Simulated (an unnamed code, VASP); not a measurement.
**Two plane-wave programs on SnO**

```
CELL_PARAMETERS angstrom
3.78928 0.00000 0.00000
0.00000 3.78928 0.00000
0.00000 0.00000 4.81983
ATOMIC_POSITIONS crystal
Sn 0.00000 0.50000 0.23850
Sn 0.50000 0.00000 0.76150
O 0.00000 0.00000 0.00000
O 0.50000 0.50000 0.00000
```

Alike in both runs: task electric field gradients; functional LDA; k mesh 6 × 6 × 5; occupations fermi-dirac, width 0.02 eV; no spin polarisation.

|  | VASP | unnamed code |
| --- | --- | --- |
| version | VASP 6.6.1 | unnamed code |
| potentials or method | VASP PAW LDA potentials, release 64 (Sn_d, O_h) | PAW with the unnamed code's default frozen-core files, scalar-relativistic |
| plane-wave cutoff (eV) | 1000 | 420 |
| valence electrons in the cell | 40 | 40 |

VASP gave:

- rms of the force components (eV/Å): 0.006
- size of Vzz on the site where it differs most (V/Å²): 166.4

Problem. Estimate the unnamed code's values.

Solution. rms of the force components (eV/Å): 0.049; size of Vzz on the site where it differs most (V/Å²): 172.2.

LDA's correlation is that of Perdew and Zunger in VASP and of Perdew and Wang (1992) in the unnamed code. Atom by atom the forces differ by 0.042 eV/Å (rms over components).

Cost of the runs:

|  | VASP | unnamed code |
| --- | --- | --- |
| wall time | not given | 3.3 s |
| run on | 1 core | 1 thread |
| processor | Intel Xeon Platinum 8259CL (Skylake/Cascade Lake) | Arm Neoverse V2 |
| launch command | `mpirun -np 1 vasp_std > vasp.out` | `dft run input.yaml --threads 1 --pin off --max-ram 4096MiB --backend cpu --events-out ev --progress --plain --runs-dir out` |

Each time is that of a single run on a shared host, so it is rough. A run may also have computed things that aren't shown. The unnamed code was a development build. These times show the scale of the cost.
